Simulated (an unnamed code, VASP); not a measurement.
TiPdSe2: VASP beside the unnamed code

INCAR

```
SYSTEM = TiPdSe2
  PREC = Accurate
  ENCUT = 500
  EDIFF = 1E-6
  ISMEAR = 0
  SIGMA = 0.1
  LREAL = .False.
  LASPH = .True.
  NELM = 200
  ALGO = Normal
  ISIF = 2
  LWAVE = .False.
  LCHARG = .False.
  LMAXMIX = 4
  LDAU = .True.
  LDAUTYPE = 2
  LDAUL = -1 2 -1
  LDAUU = 0 5 0
  LDAUJ = 0 0 0
  LDAUPRINT = 1
  GGA = PE
  NBANDS = 25
  GGA_COMPAT = .False.
```

The input KPOINTS:

```
regular mesh
0
Gamma
  14 14 8
  0 0 0
```

The input POSCAR:

```
TiPdSe2
1.0
    3.2322233389      0.0000000000      0.0000000000
    0.0000000000      3.2322233389      0.0000000000
    0.0000000000      0.0000000000      6.5438087323
Ti Pd Se
1 1 2
Direct
    0.5000000000      0.5000000000      0.0000000000
    0.5000000000      0.5000000000      0.5000000000
    0.0000000000      0.0000000000      0.7698167909
    0.0000000000      0.0000000000      0.2301832091
```

Input for the unnamed code:

```yaml
crystal:
  lattice:
    - [3.2322233389, 0.0, 0.0]
    - [0.0, 3.2322233389, 0.0]
    - [0.0, 0.0, 6.5438087323]
  atoms:
    - { symbol: Ti, position: [0.5, 0.5, 0.0] }
    - { symbol: Pd, position: [0.5, 0.5, 0.5] }
    - { symbol: Se, position: [0.0, 0.0, 0.7698167909] }
    - { symbol: Se, position: [0.0, 0.0, 0.2301832091] }
basis:
  ecutwfc: 420
kpoints:
  mp_grid: { grid: [14, 14, 8] }
hamiltonian:
  xc: pbe
  hubbard: { sites: [{ species: Pd, l: d, u_eff: 5.0 }], double_counting: fll }
scf:
  occupations: { method: gaussian, width: 0.1 }
output:
  forces: true
  eigenvalues: true
  stress: true
```

Alike in both runs: task single point; functional PBE; k mesh 14 × 14 × 8; occupations gaussian, width 0.1 eV; no spin polarisation; Hubbard terms Pd d U = 5.0 eV.

|  | VASP | unnamed code |
| --- | --- | --- |
| version | VASP 6.6.1 | unnamed code |
| potentials or method | VASP PAW PBE potentials, release 64 (Ti_sv, Pd, Se) | scalar-relativistic, plane waves, PAW |
| plane-wave cutoff (eV) | 500 | 420 |
| valence electrons in the cell | 34 | 62 |

```tsv
	VASP	unnamed code	unnamed code less VASP
gap on the k mesh at the Fermi level (eV)	none	none	-
pressure (GPa)	-1.2	1.3	+2.47
traceless stress, the component that is largest in VASP (GPa)	0.05	1.09	+1.037
rms of the force components (eV/Å)	0.036	0.114	+0.0783
```

The programs project onto different local orbitals, so the same U acts differently, and such runs can settle in different states. Atom by atom the forces differ by 0.150 eV/Å (rms over components). A gap of «none» marks a metal or a gap that the smearing closes. VASP's potentials hold 34 valence electrons a cell and the unnamed code's 62, so a difference there can come from the potentials and not from the codes. The unnamed code's warnings: filled band counts differ across k points.

Time and hardware:

|  | VASP | unnamed code |
| --- | --- | --- |
| wall time | not given | 24 s |
| run on | 1 core | 1 thread |
| processor | Intel Xeon 8259CL | Intel Xeon 6975P-C (Granite Rapids) |
| launch command | `mpirun -np 1 vasp_std > vasp.out` | `dft run input.yaml --threads 1 --pin off --max-ram 2560MiB --backend cpu --events-out ev --progress --plain --runs-dir out` |

Each run was timed once on a host shared with other jobs, which can slow it. A time includes anything else that the run computed. The unnamed code was a development build. These times show the scale of the cost.
